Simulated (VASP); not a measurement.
# MnSn3: single point with PBE

The system is MnSn3.

```
Sn Mn
1.0
     0.00000    3.66844    3.66844
     3.66844    0.00000    3.66844
     3.66844    3.66844    0.00000
Sn Mn
3 1
Direct
  0.25000 0.25000 0.25000
  0.75000 0.75000 0.75000
  0.50000 0.50000 0.50000
  0.00000 0.00000 0.00000
```

```
Program             : VASP 6.6.1
Task                : single point
Functional          : PBE
Potentials or basis : VASP PAW PBE potentials, release 64 (Sn_d, Mn_pv)
Cutoff              : 520 eV
k mesh              : 10 × 10 × 10
Occupations         : gaussian, width 0.1 eV
Spin                : collinear spin, ferromagnetic start
Starting moments    : [0.0, 0.0, 0.0, 4.44] μB
```

```
Pressure                                              : 0.0 GPa
Net moment                                            : 3.97 μB per cell
Site moments                                          : Sn -0.07, -0.00 (each value once); Mn +3.96 μB
Valence electrons inside the program's atomic spheres : Sn 12.19, 12.20 (each value once); Mn 11.32
```

Levels at points of the mesh, in eV from the Fermi level:
Spin up:
| k point | band 25 | band 26 | band 27 | band 28 | band 29 | band 30 | band 31 | band 32 | band 33 | band 34 |
| --- | --- | --- | --- | --- | --- | --- | --- | --- | --- | --- |
| (0.00, 0.00, 0.00) | -2.98 | -2.98 | -1.01 | -1.01 | -1.01 | -0.21 | -0.21 | -0.21 | 1.18 | 1.18 |
| (0.50, 0.00, 0.00) | -2.92 | -2.92 | -1.31 | -1.27 | -1.27 | -1.16 | -1.16 | 2.50 | 3.05 | 4.32 |
| (0.50, 0.50, 0.00) | -2.93 | -2.90 | -2.90 | -2.67 | -2.24 | 3.17 | 3.37 | 3.37 | 4.15 | 4.15 |
Spin down:
| k point | band 22 | band 23 | band 24 | band 25 | band 26 | band 27 | band 28 | band 29 | band 30 | band 31 |
| --- | --- | --- | --- | --- | --- | --- | --- | --- | --- | --- |
| (0.00, 0.00, 0.00) | -2.16 | -2.16 | -2.16 | -1.00 | -1.00 | -1.00 | 0.51 | 0.51 | 1.45 | 1.45 |
| (0.50, 0.00, 0.00) | -2.78 | -2.78 | -1.75 | -1.11 | -1.11 | 0.33 | 0.33 | 1.26 | 1.57 | 1.57 |
| (0.50, 0.50, 0.00) | -4.10 | -4.10 | -2.62 | 0.20 | 0.20 | 0.74 | 1.02 | 1.19 | 3.19 | 3.66 |

Run time: 5.1 min on 1 thread of Intel Xeon 8481C, with other jobs on the host, peak memory 0.46 GiB.

Caveat: spin-orbit coupling is left out, which moves the levels of the heavy elements.
